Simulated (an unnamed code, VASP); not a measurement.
One calculation of Hf4F3, two programs

```
CELL_PARAMETERS angstrom
4.88150 0.00000 0.00000
0.00000 4.88150 0.00000
0.00000 0.00000 5.14245
ATOMIC_POSITIONS crystal
Hf 0.27502 0.27502 0.30195
Hf 0.72498 0.72498 0.30195
Hf 0.72498 0.27502 0.69805
Hf 0.27502 0.72498 0.69805
F 0.00000 0.00000 0.00000
F 0.00000 0.00000 0.50000
F 0.50000 0.50000 0.00000
```

Change from the starting cell: species swapped into the Ti4H3 type (P-42m, No. 111).

Alike in both runs: functional PBE; k mesh 6 × 6 × 6; occupations gaussian, width 0.1 eV; no spin polarisation.

The unnamed code relaxed the structure, and its values are those at the end. VASP's run is a single point on that final structure, the one shown.

```csv
,VASP,unnamed code
version,VASP 6.6.1,unnamed code
potentials or method,"VASP PAW PBE potentials, release 64 (Hf_pv, F)","scalar-relativistic, plane waves, PAW"
plane-wave cutoff (eV),520,420
valence electrons in the cell,61,125
```

|  | VASP | unnamed code | unnamed code less VASP |
| --- | --- | --- | --- |
| gap on the k mesh at the Fermi level (eV) | none | none | - |
| pressure (GPa) | -1.5 | 0.0 | +1.56 |
| rms of the force components (eV/Å) | 0.017 | 0.005 | -0.0115 |

A gap of «none» marks a metal or a gap that the smearing closes. VASP's potentials hold 61 valence electrons a cell and the unnamed code's 125, so a difference there can come from the potentials and not from the codes.

Spin-orbit coupling is off throughout.

Time and hardware:

|  | unnamed code | VASP |
| --- | --- | --- |
| wall time | 59 s | not given |
| run on | 1 thread | 1 core |
| processor | AMD EPYC 9R45 (Zen 5) | Intel Xeon 6975P-C (Granite Rapids) |
| launch command | `dft run input.yaml --threads 1 --pin off --max-ram 2560MiB --backend cpu --events-out ev --progress --plain --runs-dir out` | `mpirun -np 1 vasp_std > vasp.out` |

Each run was timed once on a shared host, so it is rough. The unnamed code's time covers its whole relaxation, of 5 steps. The unnamed code was a development build.
